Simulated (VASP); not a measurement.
Wanted: the native input for a VASP 6.6.1 run.

| Property | Result |
| --- | --- |
| Task | single point |
| Functional | PBEsol |
| Potentials or basis | VASP PAW PBE potentials, release 64 (Ni) |
| Cutoff | 520 eV |
| k mesh | 14 × 14 × 14 |
| Occupations | fermi-dirac, width 0.1 eV |
| Spin | no spin polarisation |
| Dipole correction | no |
| Further INCAR settings | ALGO = Normal; EDIFF = 1e-06; NBANDS = 11 |

The structure of Ni lies in POSCAR:

```
Ni
1.0
    2.2868679032      0.0000000000      0.0000000000
    0.0000000000      2.2868679032      0.0000000000
    0.0000000000      0.0000000000      2.2868679032
Ni
1
Direct
    0.0000000000      0.0000000000      0.0000000000
```

The input as run:

INCAR

```
SYSTEM = Ni
PREC = Accurate ; ENCUT = 520
EDIFF = 1E-6 ; ISMEAR = -1
SIGMA = 0.1 ; LREAL = .FALSE.
LASPH = .TRUE. ; NELM = 80
ALGO = Normal ; ISIF = 2
LWAVE = .FALSE. ; LCHARG = .FALSE.
GGA = PS ; NBANDS = 11
```

KPOINTS

```
regular mesh
0
G
  14 14 14
  0 0 0
```

Potentials or basis: VASP PAW PBE potentials, release 64 (Ni).

Run with:

```sh
$ cat potpaw_PBE.64/Ni/POTCAR > POTCAR
$ mpirun -np 1 vasp_std > vasp.out
```

It gave:

| Quantity | Value |
| --- | --- |
| Pressure | 0.0 GPa |
| Band gap on the k mesh | zero (band 5 reaches 8.75 eV, above the bottom of band 6 at 7.39 eV) |

Caveat: the PAW data sets were made with another functional, which shifts forces and pressure a little; the run has no spin polarisation.

It took 7.6 s on 1 thread of Intel Xeon 6975P-C, on a shared host, peak memory 0.13 GiB.
